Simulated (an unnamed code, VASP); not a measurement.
## One calculation of GaAs, two programs

```
Ga As
1.0
    -0.02161    2.83640    2.85801
     2.83640   -0.02161    2.85801
     2.81478    2.81478    0.00000
Ga As
1 1
Direct
  0.99899 0.99899 0.00101
  0.25101 0.25101 0.24899
```

Alike in both runs: task single point; functional PBEsol; k mesh 10 × 10 × 10; occupations gaussian, width 0.01 eV; no spin polarisation.

|  | VASP | unnamed code |
| --- | --- | --- |
| version | VASP 6.6.1 | unnamed code |
| potentials or method | VASP PAW PBE potentials, release 64 (Ga_d, As), cutoff 500 eV | scalar-relativistic, all-electron LAPW |

VASP gave:

- gap on the k mesh at the Fermi level (eV): 0.25
- least direct gap on the mesh (eV): 0.25

Which values does the unnamed code return?

gap on the k mesh at the Fermi level (eV): 0.24; least direct gap on the mesh (eV): 0.24.

VASP's potentials were made for PBE, not for PBEsol. The unnamed code ran all-electron here, and VASP with PAW potentials.

Run times:

|  | VASP | unnamed code |
| --- | --- | --- |
| wall time | not given | 53 s |
| run on | 1 core | 4 threads |
| processor | Intel Xeon Platinum 8375C (Ice Lake) | Arm Neoverse N1 |
| launch command | `mpirun -np 1 vasp_std > vasp.out` | `dft run input.yaml --threads 4 --pin off --max-ram 10240MiB --backend cpu --events-out ev --progress --plain --runs-dir out` |

Each run was timed once on a host shared with other jobs, which can slow it. A time includes anything else that the run computed. The unnamed code was a development build.
